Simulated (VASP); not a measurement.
**NiSb: single point with PBE**

Crystal: NiSb.

```
Ni Sb
1.0
     0.00000    2.58454    2.58454
     2.58454    0.00000    2.58454
     2.58454    2.58454    0.00000
Ni Sb
1 1
Direct
  0.50000 0.50000 0.50000
  0.00000 0.00000 0.00000
```

| Item | Value |
| --- | --- |
| Program | VASP 6.6.1 |
| Task | single point |
| Functional | PBE |
| Potentials or basis | VASP PAW PBE potentials, release 64 (Ni, Sb) |
| Cutoff | 520 eV |
| k mesh | 12 × 12 × 12 |
| Occupations | gaussian, width 0.05 eV |
| Spin | collinear spin |
| Starting moments | [0.05, 0.0] μB |

The pressure is 6.5 GPa, the net moment is 0.00 μB per cell and the valence electrons inside the program's atomic spheres are Ni 9.37; Sb 2.45.

Levels at points of the mesh, in eV from the Fermi level:
Spin up:
```csv
k point,band 4,band 5,band 6,band 7,band 8,band 9,band 10,band 11
"(0.00, 0.00, 0.00)",-1.96,-1.89,-1.89,2.44,2.44,2.44,8.11,8.97
"(0.50, 0.00, 0.00)",-3.03,-1.55,-1.55,-1.27,3.98,3.98,5.51,5.86
"(0.50, 0.50, 0.00)",-1.68,-1.37,-1.37,-1.29,-1.29,-0.87,2.02,5.57
```
Spin down:
```csv
k point,band 4,band 5,band 6,band 7,band 8,band 9,band 10,band 11
"(0.00, 0.00, 0.00)",-1.96,-1.89,-1.89,2.44,2.44,2.44,8.11,8.97
"(0.50, 0.00, 0.00)",-3.03,-1.55,-1.55,-1.27,3.98,3.98,5.51,5.86
"(0.50, 0.50, 0.00)",-1.68,-1.37,-1.37,-1.29,-1.29,-0.87,2.02,5.57
```

Run time: 55 s on 1 thread of AMD EPYC 9R45 96-Core Processor (Zen 5), on a shared host, peak memory 0.19 GiB.

Caveat: the cell stands under pressure; spin-orbit coupling is left out, which moves the levels of the heavy elements.
